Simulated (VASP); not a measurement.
**TiH: relaxation of cell and atoms with PBE**

Crystal: TiH.

```
Ti H
1.0
     2.25029    0.00000    0.00000
    -1.12515    1.94881    0.00000
     0.00000    0.00000    5.45894
Ti H
1 1
Cartesian
  0.0000 0.0000 2.3683
  0.0000 0.0000 4.6126
```

The cell was generated, and may not be a known phase.

* Program: VASP 6.6.1
* Task: relaxation of cell and atoms
* Functional: PBE
* Potentials or basis: VASP PAW PBE potentials, release 64 (Ti_sv, H)
* Cutoff: 500 eV
* k mesh: 12 × 12 × 4
* Occupations: gaussian, width 0.1 eV
* Spin: no spin polarisation
* Dipole correction: no
* Further INCAR settings: ALGO = Normal; EDIFF = 1e-07; IBRION = 2; EDIFFG = -0.04; NSW = 90; ISIF = 3

| Quantity | Value |
| --- | --- |
| Relaxed volume | 12.48 Å³/atom |
| Relaxed cell | a = 2.863 Å, b = 2.863 Å, c = 3.516 Å, α = 90.00°, β = 90.00°, γ = 120.00° |
| Space group after relaxing (to 0.1 Å) | P6/mmm (No. 191) |
| Energy gained by relaxing | 1483.3 meV/atom |
| Ionic steps | 27 |
| Pressure after relaxing | 0.1 GPa |
| Largest force after relaxing | 0.008 eV/Å |
| Band gap on the k mesh | zero (an odd number of electrons rules out a gap without spin polarisation) |

Forces in eV/Å, atoms in the order of the input:
```
Ti   0.000  0.000  0.008
H    0.000  0.000 -0.008
```

Stress tensor (GPa, compression positive):
```
 0.22  0.00  0.00
 0.00  0.22  0.00
 0.00  0.00 -0.21
```

The path:
```
step  energy change (eV)  largest force (eV/Å)  pressure (GPa)  volume (Å³)
   1              0.0000                0.6422           23.77        23.94
   2             -1.5024                0.8126           -1.27        30.17
   3             -1.8491                0.5916           -6.30        33.97
   4             -1.8908                0.3754           -7.46        35.40
   5             -2.0586                1.9270           -2.51        31.90
   6             -2.0658                1.4350           -3.59        32.44
   7             -2.3436                2.0725           -2.13        28.83
   8             -1.9816                0.5931           41.84        19.13
   9             -2.2953                3.8702            4.42        26.28
  10             -2.4871                4.2551           14.46        22.59
  11             -2.3780                3.7665           25.13        20.85
  12             -2.4645                4.2018           18.02        21.92
  13             -2.5076                3.7058           19.15        21.61
  14             -2.5385                2.3565           22.95        20.90
  15             -2.5408                2.6260           22.14        21.02
  16             -2.5846                2.4615           20.69        21.18
  17             -2.6983                2.0091           16.66        21.67
  18             -2.8543                1.2729            9.87        22.64
  19             -2.9497                0.3401            0.31        24.66
  20             -2.9505                0.3933            0.93        24.49
  21             -2.9504                0.4168            1.20        24.42
  22             -2.9541                0.3581            1.23        24.43
  23             -2.9620                0.1721            1.23        24.49
  24             -2.9621                0.2500            1.50        24.59
  25             -2.9648                0.0268            1.33        24.54
  26             -2.9656                0.0221            1.01        24.65
  27             -2.9667                0.0083            0.07        24.97
```

Final structure:
```xyz
2
Lattice="2.8634 0.0000 0.0000 -1.4317 2.4797 0.0000 0.0000 0.0000 3.5164" Properties=species:S:1:pos:R:3 pbc="T T T"
Ti    0.0000    0.0000    1.3690
H     0.0000    0.0000    3.1278
```

Levels at points of the mesh, in eV from the Fermi level:
| k point | band 3 | band 4 | band 5 | band 6 | band 7 | band 8 | band 9 | band 10 |
| --- | --- | --- | --- | --- | --- | --- | --- | --- |
| (0.00, 0.00, 0.00) | -32.78 | -32.78 | -7.17 | -2.59 | 0.97 | 0.97 | 2.81 | 2.81 |
| (0.50, 0.00, 0.00) | -32.98 | -32.92 | -4.47 | -1.60 | 0.40 | 0.93 | 2.37 | 3.58 |
| (0.00, 0.00, 0.50) | -32.78 | -32.78 | -4.80 | -3.10 | 1.04 | 1.04 | 2.15 | 2.50 |
| (0.50, 0.00, 0.50) | -33.07 | -32.91 | -1.70 | -1.46 | -1.36 | 1.89 | 2.36 | 3.57 |

Wall time 3.4 min on 1 thread of Intel Xeon 8481C (shared host), peak memory 0.15 GiB.

Caveat: a cell axis changed by over 15 % at a fixed basis, so the end point is rough; an odd number of electrons without spin polarisation forces a metal; a magnetic or distorted state may lie lower.
